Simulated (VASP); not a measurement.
# Ti (Fm-3m) in VASP: further runs, part 2 of 2

VASP 6.6.1.

### Step 4. Single point, LDA, collinear spin (15.05 Å³/atom)

This run uses another cell than the first one, of 15.05 Å³/atom.

Input file INCAR:

```
ALGO = Fast ; EDIFF = 1E-6
ENCUT = 520 ; GGA = CA
ISIF = 2 ; ISMEAR = 0
ISPIN = 2 ; LASPH = T
LCHARG = F ; LMAXMIX = 4
LORBIT = 11 ; LREAL = F
LWAVE = F ; MAGMOM = 0.625
NBANDS = 16 ; NELM = 150
NUPDOWN = 0.625 ; PREC = Accurate
SIGMA = 0.15
```

Input file KPOINTS:

```
k-points
0
Gamma
  22 22 22
```

Input file POSCAR:

```
Ti
1.0
    0.0000000000      1.9596931354      1.9596931354
    1.9596931354      0.0000000000      1.9596931354
    1.9596931354      1.9596931354      0.0000000000
Ti
1
Direct
    0.0000000000      0.0000000000      0.0000000000
```

Potentials or basis: VASP PAW LDA potentials, release 64 (Ti_sv).

The run is started by

```bash
$ cat potpaw_LDA.64/Ti_sv/POTCAR > POTCAR
$ mpirun -np 1 vasp_std > vasp.out
```

OUTCAR:

```text
EDIFF = 1E-6
   ENCUT = 520
   GGA = CA
   ISIF = 2
   ISMEAR = 0
   ISPIN = 2
   LASPH = T
   LORBIT = 11
   LREAL = F
   NELM = 150
   NUPDOWN = 0.625
   PREC = Accurate

 ion  position               nearest neighbor table
   1  0.000  0.000  0.000-

  LATTYP: Found a face centered cubic cell.
 ALAT       =     3.9193862708

  Lattice vectors:

 A1 = (   0.0000000000,   1.9596931354,   1.9596931354)
 A2 = (   1.9596931354,   0.0000000000,   1.9596931354)
 A3 = (   1.9596931354,   1.9596931354,   0.0000000000)

Analysis of symmetry for initial positions (statically):
=====================================================================
 Subroutine PRICEL returns:
 Original cell was already a primitive cell.

 Routine SETGRP: Setting up the symmetry group for a
 face centered cubic supercell.

 Subroutine GETGRP returns: Found 48 space group operations
 (whereof 48 operations were pure point group operations)
 out of a pool of 48 trial point group operations.

The static configuration has the point symmetry O_h .

Analysis of symmetry for dynamics (positions and initial velocities):
=====================================================================
 Subroutine PRICEL returns:
 Original cell was already a primitive cell.

 Routine SETGRP: Setting up the symmetry group for a
 face centered cubic supercell.

 Subroutine GETGRP returns: Found 48 space group operations
 (whereof 48 operations were pure point group operations)
 out of a pool of 48 trial point group operations.

The dynamic configuration has the point symmetry O_h .

Analysis of structural, dynamic, and magnetic symmetry:
=====================================================================
 Subroutine PRICEL returns:
 Original cell was already a primitive cell.

 Routine SETGRP: Setting up the symmetry group for a
 face centered cubic supercell.

 Subroutine GETGRP returns: Found 48 space group operations
 (whereof 48 operations were pure point group operations)
 out of a pool of 48 trial point group operations.

[... 128 lines left out ...]
   LRPA    =     F    only Hartree local field effects (RPA)
 spin polarized calculation
 RMM-DIIS sequential band-by-band and
 Gauss-broadening in eV      SIGMA  =   0.15
  energy-cutoff  :      520.00
  volume of cell :       15.05
 maximum number of plane-waves:       419
 NGX is ok and might be reduce to    24

 number of electron      12.0000001 magnetization       0.6250000

 Free energy of the ion-electron system (eV)
  ---------------------------------------------------
  ext. energy  EPLUGINS =         0.00000000
  ---------------------------------------------------
  free energy    TOTEN  =        -8.41403311 eV

  energy without entropy =       -8.39799901  energy(sigma->0) =       -8.40601606

 E-fermi :   9.3610     XC(G=0): -12.4781

 val. band max:        9.8157845773   @ k =  -0.3636   0.2273   0.0909
 cond. band min:       9.3613737740   @ k =   0.3182   0.1364   0.0000
 fundamental gap:     -0.4544108033
 Fermi energy:         9.8203190503

 spin component 1

 k-point     1 :       0.0000    0.0000    0.0000
  band No.  band energies     occupation
      1     -46.3779      1.00000
      2     -22.3878      1.00000
      3     -22.3878      1.00000
      4     -22.3878      1.00000
      5       3.0819      1.00000
      6      10.3226      0.00000
[... 435 lines left out ...]
      5       6.5138      1.00000
      6      10.0385      0.01983
[... 8 lines left out ...]
     15      34.2689      0.00000
     16      34.4017      0.00000

 [... further k-points ...]

 spin component 2

 k-point     1 :       0.0000    0.0000    0.0000
  band No.  band energies     occupation
      1     -46.0131      1.00000
      2     -22.0243      1.00000
      3     -22.0243      1.00000
      4     -22.0243      1.00000
      5       3.4907      1.00000
      6      10.7360      0.00000
[... 435 lines left out ...]
      5       6.9449      1.00000
      6      10.4007      0.00000
[... 8 lines left out ...]
     15      34.6462      0.00000
     16      34.7814      0.00000

 [... further k-points ...]
[... 5 lines left out ...]
  --------------------------------------------------------------------------------------
  -------------------------------------------------------------------------------------
  Total        0.9395381      0.9395381      0.9395381     -0.0000000     -0.0000000     -0.0000000
  in kB      100.0070863    100.0070863    100.0070863     -0.0000000     -0.0000000     -0.0000000
  external PRESSURE =     100.0070863 kB  Pullay stress =       0.0000000 kB

 VOLUME and BASIS-vectors are now :
 -----------------------------------------------------------------------------
  energy-cutoff  :      520.00
  volume of cell :       15.05
      direct lattice vectors                 reciprocal lattice vectors
     0.000000000  1.959693135  1.959693135    -0.255141987  0.255141987  0.255141987
     1.959693135  0.000000000  1.959693135     0.255141987 -0.255141987  0.255141987
     1.959693135  1.959693135  0.000000000     0.255141987  0.255141987 -0.255141987

 POSITION                                       TOTAL-FORCE (eV/Angst)
 -----------------------------------------------------------------------------------
      0.00000      0.00000      0.00000         0.000000      0.000000     -0.000000
 -----------------------------------------------------------------------------------
    total drift:                                0.000000      0.000000     -0.000000

  FREE ENERGIE OF THE ION-ELECTRON SYSTEM (eV)
  ---------------------------------------------------
  free  energy   TOTEN  =        -8.4140331139 eV

  energy  without entropy=       -8.3979990120  energy(sigma->0) =       -8.40601606

 total charge

# of ion       s       p       d       tot
------------------------------------------
    1        2.281   6.141   2.053  10.475

 magnetization (x)

# of ion       s       p       d       tot
------------------------------------------
    1        0.006   0.050   0.398   0.454
```

Wall time 71 s (1 thread of Intel Xeon 6975P-C (Granite Rapids), shared host); peak memory 0.22 GiB.

Results:

| Quantity | Value |
| --- | --- |
| Free energy | -8.4140 eV |
| Pressure | 10.0 GPa |
| Net moment | 0.62 μB per cell |
| Site moments | Ti +0.45 μB |
| Valence electrons inside the program's atomic spheres | Ti 10.47 |

Caveat: the cell stands under pressure; the total moment is fixed, so each spin has its own Fermi level and the state may be an excited one.

### Step 5. Overview

| fixed moment (μB) | cell | pressure (GPa) | moment (μB) |
| --- | --- | --- | --- |
| 0.125 | a = 2.990 Å, angles 60.0°, 1 atom | -15.0 | 0.12 |
| 0.875 | a = 2.771 Å, angles 60.0°, 1 atom | 11.7 | 0.88 |
| 0.625 | a = 2.771 Å, angles 60.0°, 1 atom | 10.0 | 0.62 |

Alike in all rows: task single point; level LDA; potentials or basis VASP PAW LDA potentials, release 64 (Ti_sv); spin collinear; k mesh 22 × 22 × 22; cutoff (eV) 520; smearing gaussian 0.15 eV.

Caveats: the total moment is fixed, so each spin has its own Fermi level and the state may be an excited one; the cell stands under pressure (at least some runs); the cell stands under tension (at least some runs).

Total energies depend on the potentials used, so only differences within one code and one set of settings carry meaning.
